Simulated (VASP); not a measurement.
# PrBe3Si (I-4m2) in VASP: single point with PBE

Aim: the single point of PrBe3Si with PBE.

Everything below comes from runs of VASP 6.6.1. Logs are shortened: lines on timing, memory, paths and dates and some standing lists are left out, and cuts for length are marked.

## (1) The cell of the first run

Symmetry: I-4m2, No. 119, tetragonal system. Conventional cell: a = 3.820 Å, b = 3.820 Å, c = 9.927 Å, α = 90.00°, β = 90.00°, γ = 90.00°. Pr (site symmetry -4m2) has 14 Be at 2.95 to 3.77 Å and 4 Si at 3.13 Å and 4 Pr at 3.82 Å within 3.9 Å. Be (site symmetry 2mm) has 3 Be at 2.30 to 2.39 Å and 2 Si at 2.30 Å and 4 Pr at 2.95 Å within 3.0 Å. Be (site symmetry -4m2) has 4 Be at 2.30 Å and 4 Si at 2.70 Å within 3.0 Å. Si (site symmetry -4m2) has 8 Be at 2.30 to 2.70 Å within 3.0 Å.

The cell was generated, and may not be a known phase.

## (2) Single point, PBE

Input file INCAR:

```
PREC = Accurate
ENCUT = 600
EDIFF = 1E-6
ISMEAR = 0
SIGMA = 0.1
LREAL = F
LASPH = T
NELM = 200
ALGO = Normal
ISIF = 2
LWAVE = F
LCHARG = F
GGA = PE
NBANDS = 20
GGA_COMPAT = F
LMAXMIX = 6
```

Input file KPOINTS:

```
Automatic mesh
0
Gamma
  6 6 6
```

Input file POSCAR:

```
PrBe3Si
1.0
   -1.9097607211      1.9097607211      4.9637280433
    1.9097607211     -1.9097607211      4.9637280433
    1.9097607211      1.9097607211     -4.9637280433
Pr Be Si
1 3 1
Direct
    0.0000000000      0.0000000000      0.0000000000
    0.6205777381      0.6205777381      0.0000000000
    0.3794222619      0.3794222619      0.0000000000
    0.7500000000      0.2500000000      0.5000000000
    0.2500000000      0.7500000000      0.5000000000
```

Potentials or basis: VASP PAW PBE potentials, release 64 (Pr, Be, Si).

Launch:

```
cat potpaw_PBE.64/Pr/POTCAR potpaw_PBE.64/Be/POTCAR potpaw_PBE.64/Si/POTCAR > POTCAR
mpirun -np 1 vasp_std > vasp.out
```

OUTCAR:

```text
PREC = Accurate
   ENCUT = 600
   EDIFF = 1E-6
   ISMEAR = 0
   LREAL = F
   LASPH = T
   NELM = 200
   ISIF = 2
   GGA = PE

 ion  position               nearest neighbor table
   1  0.000  0.000  0.000-   2 2.95   3 2.95   2 2.95   3 2.95   2 2.95   3 2.95   3 2.95   2 2.95
                             5 3.13   5 3.13   5 3.13   5 3.13
   2  0.621  0.621  0.000-   4 2.30   5 2.30   5 2.30   4 2.30   1 2.95   1 2.95   1 2.95   1 2.95

   3  0.379  0.379  0.000-   4 2.30   5 2.30   5 2.30   4 2.30   1 2.95   1 2.95   1 2.95   1 2.95

   4  0.750  0.250  0.500-   2 2.30   3 2.30   3 2.30   2 2.30   5 2.70   5 2.70   5 2.70   5 2.70

   5  0.250  0.750  0.500-   2 2.30   3 2.30   3 2.30   2 2.30   4 2.70   4 2.70   4 2.70   4 2.70
                             1 3.13   1 3.13   1 3.13   1 3.13

  LATTYP: Found a body centered tetragonal cell.
 ALAT       =     3.8195214422
 C/A-ratio  =     2.5991361056

  Lattice vectors:

 A1 = (  -1.9097607211,   1.9097607211,   4.9637280433)
 A2 = (   1.9097607211,  -1.9097607211,   4.9637280433)
 A3 = (   1.9097607211,   1.9097607211,  -4.9637280433)

Analysis of symmetry for initial positions (statically):
=====================================================================
 Subroutine PRICEL returns:
 Original cell was already a primitive cell.

 Routine SETGRP: Setting up the symmetry group for a
 body centered tetragonal supercell.

 Subroutine GETGRP returns: Found  8 space group operations
 (whereof  8 operations were pure point group operations)
 out of a pool of 16 trial point group operations.

The static configuration has the point symmetry D_2d.

Analysis of symmetry for dynamics (positions and initial velocities):
=====================================================================
 Subroutine PRICEL returns:
 Original cell was already a primitive cell.

 Routine SETGRP: Setting up the symmetry group for a
 body centered tetragonal supercell.

 Subroutine GETGRP returns: Found  8 space group operations
 (whereof  8 operations were pure point group operations)
 out of a pool of 16 trial point group operations.

The dynamic configuration has the point symmetry D_2d.

 Subroutine INISYM returns: Found  8 space group operations
 (whereof  8 operations are pure point group operations),
 and found     1 'primitive' translations

[... 98 lines left out ...]
   ENCUT  =  600.0 eV  44.10 Ry    6.64 a.u.  11.29 11.29 11.29*2*pi/ulx,y,z
   NELM   =    200;   NELMIN=  2; NELMDL= -5     # of ELM steps
   EDIFF  = 0.1E-05   stopping-criterion for ELM
   LREAL  =      F    real-space projection
   EDIFFG = 0.1E-04   stopping-criterion for IOM
   NSW    =      0    number of steps for IOM
   IBRION =     -1    ionic relax: 0-MD 1-quasi-New 2-CG
   NFREE  =      0    steps in history (QN), initial steepest desc. (CG)
   ISIF   =      2    stress and relaxation
   ISYM   =      2    0-nonsym 1-usesym 2-fastsym
   POTIM  = 0.5000    time-step for ionic-motion
   TEBEG  =    0.0;   TEEND  =   0.0 temperature during run
   PSTRESS=    0.0 pullay stress
   NELECT =      23.0000    total number of electrons
   NUPDOWN=      -1.0000    fix difference up-down
   EMIN   =  10.00;   EMAX   =-10.00  energy-range for DOS
   EFERMI =   0.00;   METHOD = LEGACY
   ISMEAR =     0;   SIGMA  =   0.10  broadening in eV -4-tet -1-fermi 0-gaus
   EFERMI_NEDOS =   21; number of points for ismear=-14 and -15
   IALGO  =     38    algorithm
   IMIX   =      4    mixing-type and parameters
     AMIX     =   0.40;   BMIX     =  1.00
     AMIX_MAG =   1.60;   BMIX_MAG =  1.00
  volume/ion in A,a.u.               =      14.48        97.74
  Fermi-wavevector in a.u.,A,eV,Ry     =   1.116972  2.110770 16.974978  1.247626
  Thomas-Fermi vector in A             =   2.253590
   LORBIT       =      0    0 simple, 1 ext, 2 COOP (PROOUT), +10 PAW based schemes
   GGA     = PE    functional components
   LHFCALC =     F    Hartree Fock is set to
   AEXX    =    0.0000 exact exchange contribution
   IVDW    =     0    specifies the selected vdW correction
   LEPSILON=     F    determine dielectric tensor
   LRPA    =     F    only Hartree local field effects (RPA)
 non-spin polarized calculation
 Gauss-broadening in eV      SIGMA  =   0.10
  energy-cutoff  :      600.00
  volume of cell :       72.41
 maximum number of plane-waves:      2436
 NGX is ok and might be reduce to    48

 number of electron      22.9999999 magnetization

 Free energy of the ion-electron system (eV)
  ---------------------------------------------------
  ext. energy  EPLUGINS =         0.00000000
  ---------------------------------------------------
  free energy    TOTEN  =       -22.80486821 eV

  energy without entropy =      -22.72156443  energy(sigma->0) =      -22.76321632

 E-fermi :   6.5562     XC(G=0): -10.5464

 val. band max:        6.5520448099   @ k =   0.1667   0.0000  -0.0000
 cond. band min:       6.5580097360   @ k =   0.0000   0.0000   0.0000
 fundamental gap:      0.0059649262
 Fermi energy:         6.5561747512

 k-point     1 :       0.0000    0.0000    0.0000
  band No.  band energies     occupation
      1     -28.8921      2.00000
      2     -11.0738      2.00000
      3     -10.6591      2.00000
      4     -10.6591      2.00000
      5      -3.3913      2.00000
      6       3.1652      2.00000
[... 541 lines left out ...]
     19       8.3311      0.00000
     20       9.3405      0.00000

 [... further k-points ...]

------------------------ aborting loop because EDIFF is reached ----------------------------------------

  FORCE on cell =-STRESS in cart. coord.  units (eV):
  Direction    XX          YY          ZZ          XY          YZ          ZX
  --------------------------------------------------------------------------------------
  -------------------------------------------------------------------------------------
  Total       -1.6643901     -1.6643901     -3.1362976      0.0000000      0.0000000     -0.0000000
  in kB      -36.8247512    -36.8247512    -69.3908108      0.0000000      0.0000000     -0.0000000
  external PRESSURE =     -47.6801044 kB  Pullay stress =       0.0000000 kB

 VOLUME and BASIS-vectors are now :
 -----------------------------------------------------------------------------
  energy-cutoff  :      600.00
  volume of cell :       72.41
      direct lattice vectors                 reciprocal lattice vectors
    -1.909760721  1.909760721  4.963728043     0.000000000  0.261812904  0.100730740
     1.909760721 -1.909760721  4.963728043     0.261812904  0.000000000  0.100730740
     1.909760721  1.909760721 -4.963728043     0.261812904  0.261812904  0.000000000

 POSITION                                       TOTAL-FORCE (eV/Angst)
 -----------------------------------------------------------------------------------
      0.00000      0.00000      0.00000         0.000000      0.000000      0.000000
      0.00000      0.00000      6.16076         0.000000      0.000000     -0.094333
      0.00000      0.00000      3.76670        -0.000000     -0.000000      0.094333
     -0.00000      1.90976      2.48186         0.000000      0.000000      0.000000
      1.90976     -0.00000      2.48186         0.000000      0.000000      0.000000
 -----------------------------------------------------------------------------------
    total drift:                               -0.000000      0.000000     -0.000000

  FREE ENERGIE OF THE ION-ELECTRON SYSTEM (eV)
  ---------------------------------------------------
  free  energy   TOTEN  =       -22.8048682114 eV

  energy  without entropy=      -22.7215644259  energy(sigma->0) =      -22.76321632
```

OSZICAR:

```text
N       E                     dE             d eps       ncg     rms          rms(c)
DAV:   1     0.164108951641E+03    0.16411E+03   -0.94413E+03  1244   0.200E+03
[... 19 lines left out ...]
DAV:  21    -0.228052087756E+02    0.48147E-04   -0.60788E-04  1784   0.141E-01    0.124E+00
DAV:  22    -0.228049080170E+02    0.30076E-03   -0.75663E-04  2248   0.291E-01    0.478E-01
DAV:  23    -0.228048732366E+02    0.34780E-04   -0.83588E-05  2112   0.833E-02    0.448E-02
DAV:  24    -0.228048674843E+02    0.57523E-05   -0.21118E-05  2036   0.495E-02    0.824E-02
DAV:  25    -0.228048711255E+02   -0.36412E-05   -0.19680E-05  1612   0.479E-02    0.919E-02
DAV:  26    -0.228048684299E+02    0.26956E-05   -0.11051E-05  1348   0.400E-02    0.287E-02
DAV:  27    -0.228048682114E+02    0.21857E-06   -0.15603E-06   816   0.155E-02
   1 F= -.22804868E+02 E0= -.22763216E+02  d E =-.833038E-01
```

stdout:

```text
POSCAR found type information on POSCAR PrBeSi
 POSCAR found :  3 types and       5 ions
 scaLAPACK will be used
 LDA part: xc-table for (Slater+PW92), standard interpolation
 POSCAR, INCAR and KPOINTS ok, starting setup
 FFT: planning ... GRIDC
 FFT: planning ... GRID_SOFT
 FFT: planning ... GRID
 WAVECAR not read
 entering main loop
```

Run time: 3.7 min. Hardware: 1 thread of Intel Xeon (Emerald Rapids), shared host; peak memory 0.37 GiB.

What came out:

```
Free energy            : -22.8049 eV
Pressure               : -4.8 GPa
Largest force          : 0.094 eV/Å
Band gap on the k mesh : zero (an odd number of electrons rules out a gap without spin polarisation)
```

Forces in eV/Å, atoms in the order of the input:
```
Pr   0.000  0.000  0.000
Be   0.000  0.000 -0.094
Be   0.000  0.000  0.094
Be   0.000  0.000  0.000
Si   0.000  0.000  0.000
```

Caveat: the cell stands under tension; spin-orbit coupling is left out, which moves the levels of the heavy elements; semilocal functionals describe open f shells poorly, which spoils levels, moments and volumes. Spin polarisation is off, so any magnetic state and its effect on volume and gap are missing.
